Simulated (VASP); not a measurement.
A run of VASP 6.6.1 is set up as follows.

The input INCAR:

```
  PREC = Accurate
  ENCUT = 1000
  EDIFF = 1E-6
  ISMEAR = 0
  SIGMA = 0.01
  LREAL = False
  LASPH = True
  NELM = 120
  ALGO = Normal
  ISIF = 2
  LWAVE = False
  LCHARG = False
  GGA = PE
  NBANDS = 39
  GGA_COMPAT = False
  NELMDL = -8
```

Contents of KPOINTS:

```
regular mesh
0
Gamma
  1 1 1
```

File POSCAR:

```
H2PbO2
1.0
   12.4300000000      0.0000000000      0.0000000000
    0.0000000000     11.7700000000      0.0000000000
    0.0000000000      0.0000000000     13.1100000000
Pb O H
2 4 4
Direct
    0.4851311300      0.4681639800      0.6413897800
    0.4851311300      0.4681639800      0.3587719300
    0.5579742600      0.3823279500      0.5000808500
    0.4146202700      0.5554044200      0.5000808500
    0.6190732100      0.5778972000      0.6569115200
    0.6190732100      0.5778972000      0.3432494300
    0.6352839900      0.3919447700      0.5000808500
    0.3620273500      0.6155862400      0.5000808500
    0.6379356400      0.6180773200      0.5953577400
    0.6379356400      0.6180773200      0.4048032000
```

Potentials or basis: VASP PAW PBE potentials, release 64 (Pb_d, O_h, H_h).

Command:

```bash
$ cat potpaw_PBE.64/Pb_d/POTCAR potpaw_PBE.64/O_h/POTCAR potpaw_PBE.64/H_h/POTCAR > POTCAR
$ mpirun -np 1 vasp_gam > vasp.out
```

Q: Estimate the gap between the frontier levels.

A: 3.92 eV.

Q: Estimate the largest force.

A: 0.410 eV/Å.

Forces in eV/Å, atoms in the order of the input:
```
Pb  -0.119 -0.111  0.151
Pb  -0.119 -0.111 -0.151
O   -0.208 -0.284  0.000
O    0.027 -0.041  0.000
O    0.136  0.001  0.386
O    0.136  0.001 -0.386
H    0.261  0.060  0.000
H   -0.198  0.192  0.000
H    0.042  0.148 -0.265
H    0.042  0.148  0.265
```

Caveat: spin-orbit coupling is left out, which moves the levels of the heavy elements.

Time and hardware: the PBE single point behind this (10 atoms in its input) took 18 min of wall time on one MPI rank of AMD EPYC 7R43 (Zen 3). The host was shared with other jobs.
